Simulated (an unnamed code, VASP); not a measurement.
## Cu2O in VASP and in the unnamed code

```
Cu O
1.0
     4.22235    0.00000    0.00000
     0.00000    4.22235    0.00000
     0.00000    0.00000    4.39125
Cu O
4 2
Direct
  0.25000 0.25000 0.25000
  0.25000 0.75000 0.75000
  0.75000 0.75000 0.25000
  0.75000 0.25000 0.75000
  0.00000 0.00000 0.00000
  0.50000 0.50000 0.50000
```

Change from the starting cell: strain +0.000 along x and y, +0.040 along z, atoms carried along.

Alike in both runs: task single point; functional PBEsol; k mesh 8 × 8 × 8; occupations gaussian, width 0.05 eV; no spin polarisation.

```csv
,VASP,unnamed code
version,VASP 6.6.1,unnamed code
potentials or method,"VASP PAW PBE potentials, release 64 (Cu, O), cutoff 600 eV","scalar-relativistic, plane waves, PAW"
valence electrons in the cell,56,88
```

The unnamed code gave:

```
gap on the k mesh at the Fermi level (eV)                     : 0.43
least direct gap on the mesh (eV)                             : 0.43
pressure (GPa)                                                : -4.7
traceless stress, the component that is largest in VASP (GPa) : -0.58
```

Estimate VASP's values.

gap on the k mesh at the Fermi level (eV): 0.44; least direct gap on the mesh (eV): 0.44; pressure (GPa): -4.1; traceless stress, the component that is largest in VASP (GPa): -0.53.

VASP's potentials were made for PBE, not for PBEsol. VASP's potentials hold 56 valence electrons a cell and the unnamed code's 88, so a difference there can come from the potentials and not from the codes.

Time and hardware:

|  | VASP | unnamed code |
| --- | --- | --- |
| wall time | not given | 9.3 s |
| run on | 1 core | 2 threads |
| processor | Intel Xeon 8259CL | Arm Neoverse V1 |
| launch command | `mpirun -np 1 vasp_std > vasp.out` | `dft run input.yaml --threads 2 --pin off --max-ram 5120MiB --backend cpu --events-out ev --progress --plain --runs-dir out` |

Each time is that of a single run on a shared host, so it is rough. A time includes anything else that the run computed. The unnamed code was a development build.
